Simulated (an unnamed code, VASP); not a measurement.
## Two plane-wave programs on Sr3Ni

The input INCAR:

```
SYSTEM = Sr3Ni
PREC = Accurate ; ENCUT = 600
EDIFF = 1E-7 ; ISMEAR = 0
SIGMA = 0.1 ; LREAL = .False.
LASPH = .True. ; NELM = 60
ALGO = Normal ; ISIF = 3
LWAVE = .False. ; LCHARG = .False.
GGA = PE ; IBRION = 2
NSW = 90 ; EDIFFG = -0.04
```

KPOINTS

```
regular mesh
0
Gamma
  4 4 4
  0 0 0
```

POSCAR

```
Sr3Ni
1.0
    4.7184571293      0.0000000000      0.0000000000
    0.0000000000      4.7184571293      0.0000000000
    0.0000000000      0.0000000000      4.7184571293
Sr Ni
3 1
Direct
    0.0000000000      0.5000000000      0.5000000000
    0.5000000000      0.0000000000      0.5000000000
    0.5000000000      0.5000000000      0.0000000000
    0.0000000000      0.0000000000      0.0000000000
```

Input for the unnamed code:

```yaml
crystal:
  lattice:
    - [4.7184571293, 0.0, 0.0]
    - [0.0, 4.7184571293, 0.0]
    - [0.0, 0.0, 4.7184571293]
  atoms:
    - { symbol: Sr, position: [0.0, 0.5, 0.5] }
    - { symbol: Sr, position: [0.5, 0.0, 0.5] }
    - { symbol: Sr, position: [0.5, 0.5, 0.0] }
    - { symbol: Ni, position: [0.0, 0.0, 0.0] }
basis:
  ecutwfc: 420
kpoints:
  mp_grid: { grid: [4, 4, 4] }
hamiltonian:
  xc: pbe
scf:
  occupations: { method: gaussian, width: 0.1 }
  lower_state_search: "off"
output:
  forces: true
  stress: true
  eigenvalues: true
relax:
  adjacent_minimum: "off"
  f_tol: 0.04
  max_steps: 70
  cell: { stress_tol: 0.4 }
```

Alike in both runs: task relaxation of cell and atoms; functional PBE; k mesh 4 × 4 × 4; occupations gaussian, width 0.1 eV; no spin polarisation.

|  | VASP | unnamed code |
| --- | --- | --- |
| version | VASP 6.6.1 | unnamed code |
| potentials or method | VASP PAW PBE potentials, release 64 (Sr_sv, Ni), cutoff 600 eV | scalar-relativistic, plane waves, PAW |
| valence electrons in the cell | 40 | 48 |

```csv
,VASP,unnamed code,unnamed code less VASP
"gap on the k mesh at the Fermi level, each at its own relaxed structure (eV)",none,none,-
relaxed volume (Å³/atom),36.81,36.58,-0.239
relaxed cell length with the largest relative difference (Å),5.281,5.269,-0.0114
```

A gap of «none» marks a metal or a gap that the smearing closes. VASP's potentials hold 40 valence electrons a cell and the unnamed code's 48, so a difference there can come from the potentials and not from the codes.

Noted on VASP's run: the volume moved by over 15 %.

Cost of the runs:

- unnamed code: 14 s of wall time on 1 thread of an Arm Neoverse V2, started by `dft run input.yaml --threads 1 --pin off --max-ram 2560MiB --backend cpu --events-out ev --progress --plain --runs-dir out`.

Each time is that of a single run on a shared host, so it is rough. The unnamed code's time covers its whole relaxation, of 7 steps. The unnamed code was a development build.
